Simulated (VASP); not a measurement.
# SiB6 (I4/mmm) in VASP: single point with PBE

Aim: the single point of SiB6 with PBE.

All numbers are computed with VASP 6.6.1; they aren't measurements. Logs are shortened: lines on timing, memory, paths and dates and some standing lists are left out, and cuts for length are marked.

## Step 1: The cell of the first run

It takes space group I4/mmm (No. 139, tetragonal). The conventional cell has a = 5.602 Å, b = 5.602 Å, c = 5.584 Å, α = 90.00°, β = 90.00°, γ = 90.00°. Si (site symmetry 4/mmm) has 6 B at 2.01 to 2.02 Å within 2.7 Å. Within 2.1 Å of B (site symmetry m2m) lie 1 B at 1.57 Å and 1 Si at 2.02 Å. B (site symmetry 4mm) has 1 B at 1.57 Å and 1 Si at 2.01 Å within 2.1 Å.

The cell was generated, and may not be a known phase.

## Step 2: Single point, PBE

INCAR reads:

```
SYSTEM = SiB6
ALGO     = Normal         ! electronic algorithm
EDIFF    = 1E-6           ! SCF threshold, eV
ENCUT    = 500            ! plane-wave cutoff, eV
GGA      = PE             ! functional
GGA_COMPAT= .FALSE.      
ISIF     = 2              ! what is computed and relaxed
ISMEAR   = 0              ! smearing method
LASPH    = .TRUE.         ! aspherical terms in the spheres
LCHARG   = .TRUE.         ! write CHGCAR
LELF     = .TRUE.         ! ELF
LREAL    = .FALSE.        ! projectors in reciprocal space
LVHAR    = .TRUE.       
LWAVE    = .FALSE.        ! write WAVECAR
NBANDS   = 20             ! bands
NELM     = 120            ! most SCF steps
PREC     = Accurate       ! precision mode
SIGMA    = 0.2            ! smearing width, eV
```

KPOINTS reads:

```
k-points
0
G
  4 4 4
  0 0 0
```

POSCAR reads:

```
SiB6
1.0
   -2.8010477818      2.8010477818      2.7918059601
    2.8010477818     -2.8010477818      2.7918059601
    2.8010477818      2.8010477818     -2.7918059601
Si B
1 6
Direct
    0.0000000000      0.0000000000      0.0000000000
    0.0000000000      0.6399791020      0.6399791020
    0.0000000000      0.3600208980      0.3600208980
    0.6404958892      0.6404958892      0.0000000000
    0.3595041108      0.3595041108      0.0000000000
    0.6399791020      0.0000000000      0.6399791020
    0.3600208980      0.0000000000      0.3600208980
```

Potentials or basis: VASP PAW PBE potentials, release 64 (Si, B).

Command:

```bash
$ cat potpaw_PBE.64/Si/POTCAR potpaw_PBE.64/B/POTCAR > POTCAR
$ mpirun -np 1 vasp_std > vasp.out
```

OUTCAR:

```text
SYSTEM = SiB6
   EDIFF = 1E-6
   ENCUT = 500
   GGA = PE
   ISIF = 2
   ISMEAR = 0
   LASPH = .TRUE.
   LREAL = .FALSE.
   NELM = 120
   PREC = Accurate

 ion  position               nearest neighbor table
   1  0.000  0.000  0.000-   4 2.01   5 2.01   2 2.02   3 2.02   6 2.02   7 2.02
   2  0.000  0.640  0.640-   3 1.57   1 2.02
   3  0.000  0.360  0.360-   2 1.57   1 2.02
   4  0.640  0.640  0.000-   5 1.57   1 2.01
   5  0.360  0.360  0.000-   4 1.57   1 2.01
   6  0.640  0.000  0.640-   7 1.57   1 2.02
   7  0.360  0.000  0.360-   6 1.57   1 2.02

  LATTYP: Found a body centered tetragonal cell.
 ALAT       =     5.6020955636
 C/A-ratio  =     0.9967005841

  Lattice vectors:

 A1 = (  -2.8010477818,   2.8010477818,   2.7918059601)
 A2 = (   2.8010477818,  -2.8010477818,   2.7918059601)
 A3 = (   2.8010477818,   2.8010477818,  -2.7918059601)

Analysis of symmetry for initial positions (statically):
=====================================================================
 Subroutine PRICEL returns:
 Original cell was already a primitive cell.

 Routine SETGRP: Setting up the symmetry group for a
 body centered tetragonal supercell.

 Subroutine GETGRP returns: Found 16 space group operations
 (whereof 16 operations were pure point group operations)
 out of a pool of 16 trial point group operations.

The static configuration has the point symmetry D_4h.

Analysis of symmetry for dynamics (positions and initial velocities):
=====================================================================
 Subroutine PRICEL returns:
 Original cell was already a primitive cell.

 Routine SETGRP: Setting up the symmetry group for a
 body centered tetragonal supercell.

 Subroutine GETGRP returns: Found 16 space group operations
 (whereof 16 operations were pure point group operations)
 out of a pool of 16 trial point group operations.

The dynamic configuration has the point symmetry D_4h.

 Subroutine INISYM returns: Found 16 space group operations
 (whereof 16 operations are pure point group operations),
 and found     1 'primitive' translations

----------------------------------------------------------------------------------------

                                     Primitive cell

[... 88 lines left out ...]
   EDIFF  = 0.1E-05   stopping-criterion for ELM
   LREAL  =      F    real-space projection
   EDIFFG = 0.1E-04   stopping-criterion for IOM
   NSW    =      0    number of steps for IOM
   IBRION =     -1    ionic relax: 0-MD 1-quasi-New 2-CG
   NFREE  =      0    steps in history (QN), initial steepest desc. (CG)
   ISIF   =      2    stress and relaxation
   ISYM   =      2    0-nonsym 1-usesym 2-fastsym
   POTIM  = 0.5000    time-step for ionic-motion
   TEBEG  =    0.0;   TEEND  =   0.0 temperature during run
   PSTRESS=    0.0 pullay stress
   NELECT =      22.0000    total number of electrons
   NUPDOWN=      -1.0000    fix difference up-down
   EMIN   =  10.00;   EMAX   =-10.00  energy-range for DOS
   EFERMI =   0.00;   METHOD = LEGACY
   ISMEAR =     0;   SIGMA  =   0.20  broadening in eV -4-tet -1-fermi 0-gaus
   EFERMI_NEDOS =   21; number of points for ismear=-14 and -15
   IALGO  =     38    algorithm
   IMIX   =      4    mixing-type and parameters
     AMIX     =   0.40;   BMIX     =  1.00
     AMIX_MAG =   1.60;   BMIX_MAG =  1.00
  volume/ion in A,a.u.               =      12.52        84.47
  Fermi-wavevector in a.u.,A,eV,Ry     =   1.032810  1.951727 14.513278  1.066696
  Thomas-Fermi vector in A             =   2.167026
   LORBIT       =      0    0 simple, 1 ext, 2 COOP (PROOUT), +10 PAW based schemes
   GGA     = PE    functional components
   LHFCALC =     F    Hartree Fock is set to
   AEXX    =    0.0000 exact exchange contribution
   IVDW    =     0    specifies the selected vdW correction
   LEPSILON=     F    determine dielectric tensor
   LRPA    =     F    only Hartree local field effects (RPA)
 non-spin polarized calculation
 Gauss-broadening in eV      SIGMA  =   0.20
  energy-cutoff  :      500.00
  volume of cell :       87.62
 maximum number of plane-waves:      2234
   NGX = 17   NGY = 17   NGZ = 17

 number of electron      22.0000001 magnetization

 Free energy of the ion-electron system (eV)
  ---------------------------------------------------
  ext. energy  EPLUGINS =         0.00000000
  ---------------------------------------------------
  free energy    TOTEN  =       -33.08132469 eV

  energy without entropy =      -32.99847203  energy(sigma->0) =      -33.03989836

 E-fermi :   3.3383     XC(G=0):  -9.8179

 val. band max:        3.2039170153   @ k =   0.5000  -0.0000   0.0000
 cond. band min:       3.4428143821   @ k =   0.0000   0.0000   0.0000
 fundamental gap:      0.2388973668
 Fermi energy:         3.3382666953

 k-point     1 :       0.0000    0.0000    0.0000
  band No.  band energies     occupation
      1      -8.7195      2.00000
      2      -3.8875      2.00000
      3      -3.2569      2.00000
      4      -3.2394      2.00000
      5      -1.9297      2.00000
      6      -1.8978      2.00000
[... 288 lines left out ...]
     19      10.4414      0.00000
     20      10.4681      0.00000

------------------------ aborting loop because EDIFF is reached ----------------------------------------

  FORCE on cell =-STRESS in cart. coord.  units (eV):
  Direction    XX          YY          ZZ          XY          YZ          ZX
  --------------------------------------------------------------------------------------
  -------------------------------------------------------------------------------------
  Total       -0.1868808     -0.1868808     -0.0514047      0.0000000     -0.0000000      0.0000000
  in kB       -3.4173463     -3.4173463     -0.9399980      0.0000000     -0.0000000      0.0000000
  external PRESSURE =      -2.5915635 kB  Pullay stress =       0.0000000 kB

 VOLUME and BASIS-vectors are now :
 -----------------------------------------------------------------------------
  energy-cutoff  :      500.00
  volume of cell :       87.62
      direct lattice vectors                 reciprocal lattice vectors
    -2.801047782  2.801047782  2.791805960     0.000000000  0.178504631  0.179095541
     2.801047782 -2.801047782  2.791805960     0.178504631  0.000000000  0.179095541
     2.801047782  2.801047782 -2.791805960     0.178504631  0.178504631  0.000000000

 POSITION                                       TOTAL-FORCE (eV/Angst)
 -----------------------------------------------------------------------------------
      0.00000      0.00000      0.00000        -0.000000     -0.000000     -0.000000
      3.58522      0.00000      0.00000         0.037555     -0.000000     -0.000000
      2.01687      0.00000      0.00000        -0.037555     -0.000000     -0.000000
      0.00000      0.00000      3.57628        -0.000000     -0.000000     -0.061954
      0.00000      0.00000      2.00733        -0.000000     -0.000000      0.061954
      0.00000      3.58522      0.00000        -0.000000      0.037555     -0.000000
      0.00000      2.01687      0.00000         0.000000     -0.037555     -0.000000
 -----------------------------------------------------------------------------------
    total drift:                                0.000000     -0.000000     -0.000000

  FREE ENERGIE OF THE ION-ELECTRON SYSTEM (eV)
  ---------------------------------------------------
  free  energy   TOTEN  =       -33.0813246916 eV

  energy  without entropy=      -32.9984720266  energy(sigma->0) =      -33.03989836
```

OSZICAR:

```text
N       E                     dE             d eps       ncg     rms          rms(c)
DAV:   1     0.395463538316E+02    0.39546E+02   -0.89497E+03   520   0.890E+02
DAV:   2    -0.311471108354E+02   -0.70693E+02   -0.66928E+02   700   0.156E+02
DAV:   3    -0.348838374864E+02   -0.37367E+01   -0.36528E+01   628   0.306E+01
DAV:   4    -0.349331204334E+02   -0.49283E-01   -0.49091E-01   712   0.362E+00
DAV:   5    -0.349336606325E+02   -0.54020E-03   -0.53987E-03   640   0.385E-01    0.100E+01
DAV:   6    -0.335427705216E+02    0.13909E+01   -0.11498E+00   556   0.452E+00    0.553E+00
DAV:   7    -0.330764061182E+02    0.46636E+00   -0.12056E+00   548   0.508E+00    0.783E-01
DAV:   8    -0.330811765250E+02   -0.47704E-02   -0.71649E-02   664   0.135E+00    0.363E-01
DAV:   9    -0.330813472556E+02   -0.17073E-03   -0.25478E-03   680   0.242E-01    0.142E-01
DAV:  10    -0.330813049885E+02    0.42267E-04   -0.55698E-04   636   0.119E-01    0.754E-02
DAV:  11    -0.330813325159E+02   -0.27527E-04   -0.20282E-04   592   0.637E-02    0.316E-02
DAV:  12    -0.330813252029E+02    0.73131E-05   -0.59727E-05   580   0.336E-02    0.739E-03
DAV:  13    -0.330813246916E+02    0.51122E-06   -0.30482E-06   636   0.885E-03
   1 F= -.33081325E+02 E0= -.33039898E+02  d E =-.828527E-01
```

Wall time 21 s (1 thread of Intel Xeon 8481C, shared host); peak memory 0.2 GiB.

What came out:

* Free energy: -33.0813 eV
* Pressure: -0.3 GPa
* Largest force: 0.062 eV/Å
* Band gap on the k mesh: zero (bands 11 and 12 overlap by 1.65 eV)

Forces in eV/Å, atoms in the order of the input:
```
Si   0.000  0.000  0.000
B    0.038  0.000  0.000
B   -0.038  0.000  0.000
B    0.000  0.000 -0.062
B    0.000  0.000  0.062
B    0.000  0.038  0.000
B    0.000 -0.038  0.000
```

Stress tensor (GPa, compression positive):
```
-0.34  0.00  0.00
 0.00 -0.34  0.00
 0.00  0.00 -0.09
```

Caveat: the k points lie up to 0.40 Å⁻¹ apart, too coarse for converged energies and pressures of a metal.

The gap in the log of VASP goes by the Fermi energy; the results here count the filled bands.